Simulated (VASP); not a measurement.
# Sr in VASP: single point with r2SCAN

Aim: the single point of Sr with r2SCAN.

Program: VASP 6.6.1. These are calculated values, not measurements. Logs are shortened: lines on timing, memory, paths and dates and some standing lists are left out, and cuts for length are marked.

**1. The cell of the first run**

The cell holds a sublattice, 1 atom: a = 3.864 Å, b = 3.864 Å, c = 6.809 Å, α = 106.48°, β = 106.48°, γ = 90.00°.

**2. Single point, r2SCAN**

Input file POSCAR:

```
Sr
1.0
    0.0000000000     -3.8640240000      0.0000000000
    3.8640240000      0.0000000000      0.0000000000
   -1.9320120000      1.9320120000      6.2366010000
Sr
1
Direct
    0.3601310000      0.3601310000      0.7202620000
```

Input file INCAR.step1:

```
PREC = Accurate ; ENCUT = 440
ISMEAR = 0 ; SIGMA = 0.1
LREAL = False ; LASPH = True
NELM = 120 ; NBANDS = 11
GGA = PE ; ALGO = Normal
EDIFF = 1E-5 ; LWAVE = True
LCHARG = False ; GGA_COMPAT = False
```

Input file INCAR.step2:

```
PREC = Accurate ; ENCUT = 440
EDIFF = 1E-6 ; ISMEAR = 0
SIGMA = 0.1 ; LREAL = False
LASPH = True ; NELM = 120
ALGO = Normal ; ISIF = 2
LWAVE = False ; LCHARG = False
METAGGA = R2SCAN ; LMIXTAU = True
NBANDS = 11 ; ISTART = 1
GGA_COMPAT = False
```

Input file KPOINTS:

```
regular mesh
0
Gamma
  8 8 8
```

Potentials or basis: VASP PAW PBE potentials, release 64 (Sr_sv).

Run with:

```sh
$ cat potpaw_PBE.64/Sr_sv/POTCAR > POTCAR
$ cp INCAR.step1 INCAR
$ mpirun -np 1 vasp_std > vasp.out
$ cp INCAR.step2 INCAR
$ mpirun -np 1 vasp_std > vasp.out
```

OUTCAR:

```text
PREC = Accurate
   ENCUT = 440
   EDIFF = 1E-6
   ISMEAR = 0
   LREAL = False
   LASPH = True
   NELM = 120
   ISIF = 2
   METAGGA = R2SCAN
   ISTART = 1

 ion  position               nearest neighbor table
   1  0.360  0.360  0.720-

  LATTYP: Found a body centered tetragonal cell.
 ALAT       =     3.8640240000
 C/A-ratio  =     3.2280342979

  Lattice vectors:

 A1 = (  -1.9320120000,  -1.9320120000,  -6.2366010000)
 A2 = (   1.9320120000,   1.9320120000,  -6.2366010000)
 A3 = (   1.9320120000,  -1.9320120000,   6.2366010000)

Analysis of symmetry for initial positions (statically):
=====================================================================
 Subroutine PRICEL returns:
 Original cell was already a primitive cell.

 Routine SETGRP: Setting up the symmetry group for a
 body centered tetragonal supercell.

 Subroutine GETGRP returns: Found 16 space group operations
 (whereof  8 operations were pure point group operations)
 out of a pool of 16 trial point group operations.

The static configuration has the point symmetry C_4v.
 The point group associated with its full space group is D_4h.

Analysis of symmetry for dynamics (positions and initial velocities):
=====================================================================
 Subroutine PRICEL returns:
 Original cell was already a primitive cell.

 Routine SETGRP: Setting up the symmetry group for a
 body centered tetragonal supercell.

 Subroutine GETGRP returns: Found 16 space group operations
 (whereof  8 operations were pure point group operations)
 out of a pool of 16 trial point group operations.

The dynamic configuration has the point symmetry C_4v.
 The point group associated with its full space group is D_4h.

 Subroutine INISYM returns: Found 16 space group operations
 (whereof  8 operations are pure point group operations),
 and found     1 'primitive' translations

----------------------------------------------------------------------------------------

                                     Primitive cell

  volume of cell :      93.1167

  direct lattice vectors                    reciprocal lattice vectors
     0.000000000 -3.864024000  0.000000000     0.000000000 -0.258797564  0.080171876
     3.864024000  0.000000000  0.000000000     0.258797564  0.000000000  0.080171876
    -1.932012000  1.932012000  6.236601000     0.000000000  0.000000000  0.160343751

[... 80 lines left out ...]
   NELM   =    120;   NELMIN=  2; NELMDL=  0     # of ELM steps
   EDIFF  = 0.1E-05   stopping-criterion for ELM
   LREAL  =      F    real-space projection
   EDIFFG = 0.1E-04   stopping-criterion for IOM
   NSW    =      0    number of steps for IOM
   IBRION =     -1    ionic relax: 0-MD 1-quasi-New 2-CG
   NFREE  =      0    steps in history (QN), initial steepest desc. (CG)
   ISIF   =      2    stress and relaxation
   ISYM   =      2    0-nonsym 1-usesym 2-fastsym
   POTIM  = 0.5000    time-step for ionic-motion
   TEBEG  =    0.0;   TEEND  =   0.0 temperature during run
   PSTRESS=    0.0 pullay stress
   NELECT =      10.0000    total number of electrons
   NUPDOWN=      -1.0000    fix difference up-down
   EMIN   =  10.00;   EMAX   =-10.00  energy-range for DOS
   EFERMI =   0.00;   METHOD = LEGACY
   ISMEAR =     0;   SIGMA  =   0.10  broadening in eV -4-tet -1-fermi 0-gaus
   EFERMI_NEDOS =   21; number of points for ismear=-14 and -15
   IALGO  =     38    algorithm
   IMIX   =      4    mixing-type and parameters
     AMIX     =   0.40;   BMIX     =  1.00
     AMIX_MAG =   1.60;   BMIX_MAG =  1.00
  volume/ion in A,a.u.               =      93.12       628.38
  Fermi-wavevector in a.u.,A,eV,Ry     =   0.778154  1.470498  8.238652  0.605524
  Thomas-Fermi vector in A             =   1.880991
   LORBIT       =      0    0 simple, 1 ext, 2 COOP (PROOUT), +10 PAW based schemes
   METAGGA = R2SCAN    functional components
   LHFCALC =     F    Hartree Fock is set to
   AEXX    =    0.0000 exact exchange contribution
   IVDW    =     0    specifies the selected vdW correction
   LEPSILON=     F    determine dielectric tensor
   LRPA    =     F    only Hartree local field effects (RPA)
 non-spin polarized calculation
 Gauss-broadening in eV      SIGMA  =   0.10
  energy-cutoff  :      440.00
  volume of cell :       93.12
 maximum number of plane-waves:      1979
 NGX is ok and might be reduce to    28

 number of electron      10.0000000 magnetization

 Free energy of the ion-electron system (eV)
  ---------------------------------------------------
  ext. energy  EPLUGINS =         0.00000000
  ---------------------------------------------------
  free energy    TOTEN  =       -14.26325364 eV

  energy without entropy =      -14.25441985  energy(sigma->0) =      -14.25883674

 E-fermi :  -0.0063     XC(G=0):  -5.8999

 val. band max:       -0.0153553605   @ k =   0.2500   0.0000   0.2500
 cond. band min:       0.0247138993   @ k =   0.5000   0.1250   0.1250
 fundamental gap:      0.0400692598
 Fermi energy:        -0.0062813399

 k-point     1 :       0.0000    0.0000    0.0000
  band No.  band energies     occupation
      1     -38.6534      2.00000
      2     -20.1031      2.00000
      3     -19.8168      2.00000
      4     -19.8168      2.00000
      5      -2.9256      2.00000
      6       0.6247      0.00000
      7       1.0040      0.00000
      8       1.6610      0.00000
      9       4.0178      0.00000
     10       4.0178      0.00000
     11       5.0880      0.00000
[... 309 lines left out ...]
 k-point    24 :       0.2500    0.0000    0.1250
  band No.  band energies     occupation
      1     -38.6445      2.00000
      2     -20.0891      2.00000
      3     -19.9537      2.00000
      4     -19.8047      2.00000
      5      -1.9171      2.00000
      6       0.3464      0.00000
      7       1.2627      0.00000
      8       2.0833      0.00000
      9       3.4135      0.00000
     10       3.9822      0.00000
     11       4.2275      0.00000

 [... further k-points ...]
[... 5 lines left out ...]
  --------------------------------------------------------------------------------------
  -------------------------------------------------------------------------------------
  Total        0.2518627      0.2518627     -0.7160680      0.0000000      0.0000000      0.0000000
  in kB        4.3335807      4.3335807    -12.3207533      0.0000000      0.0000000      0.0000000
  external PRESSURE =      -1.2178640 kB  Pullay stress =       0.0000000 kB

 VOLUME and BASIS-vectors are now :
 -----------------------------------------------------------------------------
  energy-cutoff  :      440.00
  volume of cell :       93.12
      direct lattice vectors                 reciprocal lattice vectors
     0.000000000 -3.864024000  0.000000000     0.000000000 -0.258797564  0.080171876
     3.864024000  0.000000000  0.000000000     0.258797564  0.000000000  0.080171876
    -1.932012000  1.932012000  6.236601000     0.000000000  0.000000000  0.160343751

 POSITION                                       TOTAL-FORCE (eV/Angst)
 -----------------------------------------------------------------------------------
      0.00000     -0.00000      4.49199        -0.000000      0.000000      0.000000
 -----------------------------------------------------------------------------------
    total drift:                                0.000001     -0.000001      0.000000

  FREE ENERGIE OF THE ION-ELECTRON SYSTEM (eV)
  ---------------------------------------------------
  free  energy   TOTEN  =       -14.2632536438 eV

  energy  without entropy=      -14.2544198451  energy(sigma->0) =      -14.25883674
```

OUTCAR.step1:

```text
PREC = Accurate
   ENCUT = 440
   ISMEAR = 0
   LREAL = False
   LASPH = True
   NELM = 120
[... 554 lines left out ...]

 POSITION                                       TOTAL-FORCE (eV/Angst)
 -----------------------------------------------------------------------------------
      0.00000     -0.00000      4.49199        -0.000000     -0.000000     -0.000000
 -----------------------------------------------------------------------------------
    total drift:                                0.000001     -0.000001      0.000000

  FREE ENERGIE OF THE ION-ELECTRON SYSTEM (eV)
  ---------------------------------------------------
  free  energy   TOTEN  =        -0.8575441476 eV

  energy  without entropy=       -0.8487376823  energy(sigma->0) =       -0.85314091
```

OSZICAR.step1:

```text
N       E                     dE             d eps       ncg     rms          rms(c)
DAV:   1     0.442319482817E+02    0.44232E+02   -0.43187E+03  1322   0.617E+02
DAV:   2     0.286045445102E+01   -0.41371E+02   -0.40865E+02  1512   0.147E+02
DAV:   3    -0.878632729005E+00   -0.37391E+01   -0.37094E+01  2409   0.327E+01
DAV:   4    -0.951116469291E+00   -0.72484E-01   -0.72446E-01  1587   0.458E+00
DAV:   5    -0.953270388612E+00   -0.21539E-02   -0.21536E-02  2004   0.506E-01    0.983E+00
DAV:   6    -0.877879708560E+00    0.75391E-01   -0.84461E-02  1442   0.115E+00    0.519E+00
DAV:   7    -0.856895021256E+00    0.20985E-01   -0.10665E-01  1449   0.127E+00    0.647E-01
DAV:   8    -0.857398767120E+00   -0.50375E-03   -0.40881E-03  1469   0.356E-01    0.141E-01
DAV:   9    -0.857451946975E+00   -0.53180E-04   -0.17580E-04  1903   0.745E-02    0.321E-02
DAV:  10    -0.857523249724E+00   -0.71303E-04   -0.49751E-05  1452   0.320E-02    0.220E-02
DAV:  11    -0.857544070111E+00   -0.20820E-04   -0.30546E-05  1581   0.197E-02    0.391E-03
DAV:  12    -0.857544147618E+00   -0.77506E-07   -0.88265E-07   688   0.468E-03
   1 F= -.85754415E+00 E0= -.85314091E+00  d E =-.880647E-02
```

Wall time 2.6 min (1 thread of AMD EPYC (Zen 3), shared host); peak memory 0.19 GiB.

What came out:

```yaml
Free_energy: -14.2633 eV
Pressure: -0.1 GPa
Band_gap_on_the_k_mesh: zero (bands 5 and 6 overlap by 0.60 eV)
```

Levels at points of the mesh, in eV from the Fermi level:
| k point | band 2 | band 3 | band 4 | band 5 | band 6 | band 7 | band 8 | band 9 |
| --- | --- | --- | --- | --- | --- | --- | --- | --- |
| (0.00, 0.00, 0.00) | -20.10 | -19.81 | -19.81 | -2.92 | 0.63 | 1.01 | 1.67 | 4.02 |
| (0.50, 0.00, 0.00) | -20.08 | -20.07 | -19.79 | -0.22 | 0.35 | 0.64 | 2.35 | 3.02 |
| (0.50, 0.50, 0.00) | -20.04 | -20.04 | -20.04 | -0.29 | 1.60 | 1.95 | 2.90 | 3.00 |
| (0.00, 0.00, 0.50) | -20.10 | -19.81 | -19.81 | -2.54 | -0.54 | 0.99 | 2.14 | 4.11 |

Caveat: the PAW data sets were made with another functional, which shifts forces and pressure a little.

The gap in the log of VASP goes by the Fermi energy; the results here count the filled bands.